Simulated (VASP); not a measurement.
# AlN (zincblende type) (F-43m) in VASP: a series of runs, part 2 of 2

VASP 6.6.1. Earlier steps stand in the parts before.

## (4) Single point, PBE (8.54 Å³/atom)

This run uses another cell than the first one, of 8.54 Å³/atom.

Contents of INCAR:

```
SYSTEM = AlN
  ALGO = Normal
  EDIFF = 1E-6
  ENCUT = 600
  GGA = PE
  GGA_COMPAT = .False.
  ISIF = 2
  ISMEAR = -1
  LASPH = .True.
  LCHARG = .True.
  LELF = .True.
  LREAL = .False.
  LVHAR = .True.
  LWAVE = .False.
  NBANDS = 11
  NELM = 120
  PREC = Accurate
  SIGMA = 0.08
```

Contents of KPOINTS:

```
k-points
0
Gamma
  17 17 17
  0 0 0
```

Contents of POSCAR:

```
AlN
1.0
    0.0000000000      2.0437021796      2.0437021796
    2.0437021796      0.0000000000      2.0437021796
    2.0437021796      2.0437021796      0.0000000000
Al N
1 1
Direct
    0.0000000000      0.0000000000      0.0000000000
    0.2500000000      0.2500000000      0.2500000000
```

Potentials or basis: VASP PAW PBE potentials, release 64 (Al, N).

Command:

```
cat potpaw_PBE.64/Al/POTCAR potpaw_PBE.64/N/POTCAR > POTCAR
mpirun -np 1 vasp_std > vasp.out
```

OUTCAR:

```text
SYSTEM = AlN
   EDIFF = 1E-6
   ENCUT = 600
   GGA = PE
   ISIF = 2
   ISMEAR = -1
   LASPH = .True.
   LREAL = .False.
   NELM = 120
   PREC = Accurate

 ion  position               nearest neighbor table
   1  0.000  0.000  0.000-   2 1.77   2 1.77   2 1.77   2 1.77
   2  0.250  0.250  0.250-   1 1.77   1 1.77   1 1.77   1 1.77

  LATTYP: Found a face centered cubic cell.
 ALAT       =     4.0874043592

  Lattice vectors:

 A1 = (   0.0000000000,   2.0437021796,   2.0437021796)
 A2 = (   2.0437021796,   0.0000000000,   2.0437021796)
 A3 = (   2.0437021796,   2.0437021796,   0.0000000000)

Analysis of symmetry for initial positions (statically):
=====================================================================
 Subroutine PRICEL returns:
 Original cell was already a primitive cell.

 Routine SETGRP: Setting up the symmetry group for a
 face centered cubic supercell.

 Subroutine GETGRP returns: Found 24 space group operations
 (whereof 24 operations were pure point group operations)
 out of a pool of 48 trial point group operations.

The static configuration has the point symmetry T_d .

[... 170 lines left out ...]
      3       8.0117      2.00000
      4       8.0117      2.00000
      5      14.0964      0.00000
      6      22.6792      0.00000
      7      22.6792      0.00000
      8      22.6792      0.00000
      9      27.3653      0.00000
     10      27.3653      0.00000
     11      29.2266      0.00000
[... 309 lines left out ...]
 k-point    24 :      -0.1176    0.0588    0.0000
  band No.  band energies     occupation
      1      -7.8143      2.00000
      2       6.4922      2.00000
      3       7.6854      2.00000
      4       7.9983      2.00000
      5      15.2547      0.00000
      6      21.9180      0.00000
      7      22.6682      0.00000
      8      22.9765      0.00000
      9      24.5398      0.00000
     10      26.1645      0.00000
     11      28.8508      0.00000

 [... further k-points ...]

------------------------ aborting loop because EDIFF is reached ----------------------------------------

  FORCE on cell =-STRESS in cart. coord.  units (eV):
  Direction    XX          YY          ZZ          XY          YZ          ZX
  --------------------------------------------------------------------------------------
  -------------------------------------------------------------------------------------
  Total        7.0519823      7.0519823      7.0519823      0.0000000     -0.0000000      0.0000000
  in kB      661.8186122    661.8186122    661.8186122      0.0000000     -0.0000000      0.0000000
  external PRESSURE =     661.8186122 kB  Pullay stress =       0.0000000 kB

 VOLUME and BASIS-vectors are now :
 -----------------------------------------------------------------------------
  energy-cutoff  :      600.00
  volume of cell :       17.07
      direct lattice vectors                 reciprocal lattice vectors
     0.000000000  2.043702180  2.043702180    -0.244654043  0.244654043  0.244654043
     2.043702180  0.000000000  2.043702180     0.244654043 -0.244654043  0.244654043
     2.043702180  2.043702180  0.000000000     0.244654043  0.244654043 -0.244654043

 POSITION                                       TOTAL-FORCE (eV/Angst)
 -----------------------------------------------------------------------------------
      0.00000      0.00000      0.00000         0.000000      0.000000      0.000000
      1.02185      1.02185      1.02185        -0.000000     -0.000000     -0.000000
 -----------------------------------------------------------------------------------
    total drift:                                0.000000      0.000000      0.000000

  FREE ENERGIE OF THE ION-ELECTRON SYSTEM (eV)
  ---------------------------------------------------
  free  energy   TOTEN  =       -14.1141017457 eV

  energy  without entropy=      -14.1141017456  energy(sigma->0) =      -14.11410175
```

Wall time 19 s (1 thread of Intel Xeon 8481C, shared host); peak memory 0.16 GiB.

Results:

```
Free energy            : -14.1141 eV
Pressure               : 66.2 GPa
Band gap on the k mesh : 3.45 eV (least direct gap 5.41 eV)
```

Caveat: the cell stands under pressure; an odd mesh through Γ misses points on the zone boundary, where band edges can lie.

## (5) Single point, PBE (9.39 Å³/atom)

This run uses another cell than the first one, of 9.39 Å³/atom.

Contents of INCAR:

```
PREC     = Accurate       # precision mode
ENCUT    = 600            # plane-wave cutoff, eV
EDIFF    = 1E-6           # SCF threshold, eV
ISMEAR   = -1             # smearing method
SIGMA    = 0.08           # smearing width, eV
LREAL    = F              # projectors in reciprocal space
LASPH    = T              # aspherical terms in the spheres
NELM     = 120            # most SCF steps
ALGO     = Normal         # electronic algorithm
ISIF     = 2              # what is computed and relaxed
LWAVE    = F              # write WAVECAR
LCHARG   = T              # write CHGCAR
GGA      = PE             # functional
LELF     = T              # ELF
LVHAR    = T            
NBANDS   = 11             # bands
GGA_COMPAT= F
```

Contents of KPOINTS:

```
regular mesh
0
Gamma
  17 17 17
```

Contents of POSCAR:

```
AlN
1.0
    0.0000000000      2.1096731219      2.1096731219
    2.1096731219      0.0000000000      2.1096731219
    2.1096731219      2.1096731219      0.0000000000
Al N
1 1
Direct
    0.0000000000      0.0000000000      0.0000000000
    0.2500000000      0.2500000000      0.2500000000
```

Potentials or basis: VASP PAW PBE potentials, release 64 (Al, N).

Command:

```
cat potpaw_PBE.64/Al/POTCAR potpaw_PBE.64/N/POTCAR > POTCAR
mpirun -np 1 vasp_std > vasp.out
```

OUTCAR:

```text
PREC = Accurate
   ENCUT = 600
   EDIFF = 1E-6
   ISMEAR = -1
   LREAL = F
   LASPH = T
   NELM = 120
   ISIF = 2
   GGA = PE

 ion  position               nearest neighbor table
   1  0.000  0.000  0.000-   2 1.83   2 1.83   2 1.83   2 1.83
   2  0.250  0.250  0.250-   1 1.83   1 1.83   1 1.83   1 1.83

  LATTYP: Found a face centered cubic cell.
 ALAT       =     4.2193462438

  Lattice vectors:

[... 518 lines left out ...]
     11      26.8080      0.00000

 [... further k-points ...]

------------------------ aborting loop because EDIFF is reached ----------------------------------------

  FORCE on cell =-STRESS in cart. coord.  units (eV):
  Direction    XX          YY          ZZ          XY          YZ          ZX
  --------------------------------------------------------------------------------------
  -------------------------------------------------------------------------------------
  Total        3.6702569      3.6702569      3.6702569      0.0000000      0.0000000      0.0000000
  in kB      313.1349513    313.1349513    313.1349513      0.0000000      0.0000000      0.0000000
  external PRESSURE =     313.1349513 kB  Pullay stress =       0.0000000 kB

 VOLUME and BASIS-vectors are now :
 -----------------------------------------------------------------------------
  energy-cutoff  :      600.00
  volume of cell :       18.78
      direct lattice vectors                 reciprocal lattice vectors
     0.000000000  2.109673122  2.109673122    -0.237003541  0.237003541  0.237003541
     2.109673122  0.000000000  2.109673122     0.237003541 -0.237003541  0.237003541
     2.109673122  2.109673122  0.000000000     0.237003541  0.237003541 -0.237003541

 POSITION                                       TOTAL-FORCE (eV/Angst)
 -----------------------------------------------------------------------------------
      0.00000      0.00000      0.00000        -0.000000     -0.000000     -0.000000
      1.05484      1.05484      1.05484         0.000000      0.000000      0.000000
 -----------------------------------------------------------------------------------
    total drift:                                0.000000      0.000000      0.000000

  FREE ENERGIE OF THE ION-ELECTRON SYSTEM (eV)
  ---------------------------------------------------
  free  energy   TOTEN  =       -14.6233321780 eV

  energy  without entropy=      -14.6233321779  energy(sigma->0) =      -14.62333218
```

OSZICAR:

```text
N       E                     dE             d eps       ncg     rms          rms(c)
DAV:   1     0.148690536870E+02    0.14869E+02   -0.43421E+03  3670   0.695E+02
DAV:   2    -0.162175524052E+02   -0.31087E+02   -0.29951E+02  4279   0.163E+02
DAV:   3    -0.172221381231E+02   -0.10046E+01   -0.10032E+01  4493   0.273E+01
DAV:   4    -0.172273242426E+02   -0.51861E-02   -0.51856E-02  4191   0.206E+00
DAV:   5    -0.172273829516E+02   -0.58709E-04   -0.58709E-04  4416   0.215E-01    0.917E+00
DAV:   6    -0.146467545896E+02    0.25806E+01   -0.11622E+01  4476   0.187E+01    0.299E+00
DAV:   7    -0.146299830545E+02    0.16772E-01   -0.24789E-01  4200   0.359E+00    0.219E+00
DAV:   8    -0.146244928640E+02    0.54902E-02   -0.26036E-02  4041   0.162E+00    0.564E-01
DAV:   9    -0.146232864625E+02    0.12064E-02   -0.33298E-03  4425   0.369E-01    0.238E-01
DAV:  10    -0.146233198775E+02   -0.33415E-04   -0.37795E-04  4071   0.129E-01    0.287E-02
DAV:  11    -0.146233319828E+02   -0.12105E-04   -0.16369E-05  4233   0.308E-02    0.117E-02
DAV:  12    -0.146233321780E+02   -0.19524E-06   -0.33037E-07  2781   0.447E-03
   1 F= -.14623332E+02 E0= -.14623332E+02  d E =-.626007E-10
```

It took 20 s on 1 thread of Intel Xeon (Emerald Rapids), shared host; peak memory 0.16 GiB.

What came out:

* Free energy: -14.6233 eV
* Pressure: 31.3 GPa
* Band gap on the k mesh: 3.42 eV (least direct gap 5.15 eV)

Caveat: the cell stands under pressure; an odd mesh through Γ misses points on the zone boundary, where band edges can lie.

## (6) The runs side by side

| cell | gap on the mesh (eV) | pressure (GPa) |
| --- | --- | --- |
| a = 2.790 Å, angles 60.0°, 2 atoms | 3.46 | 119.6 |
| a = 2.683 Å, angles 60.0°, 2 atoms | 3.45 | 203.3 |
| a = 2.890 Å, angles 60.0°, 2 atoms | 3.45 | 66.2 |
| a = 2.984 Å, angles 60.0°, 2 atoms | 3.42 | 31.3 |

Alike in all rows: task single point; level PBE; potentials or basis VASP PAW PBE potentials, release 64 (Al, N); no spin polarisation; k mesh 17 × 17 × 17; cutoff (eV) 600; smearing fermi-dirac 0.08 eV.

Caveats: the cell stands under pressure; an odd mesh through Γ misses points on the zone boundary, where band edges can lie.

Total energies depend on the potentials used, so only differences within one code and one set of settings carry meaning.
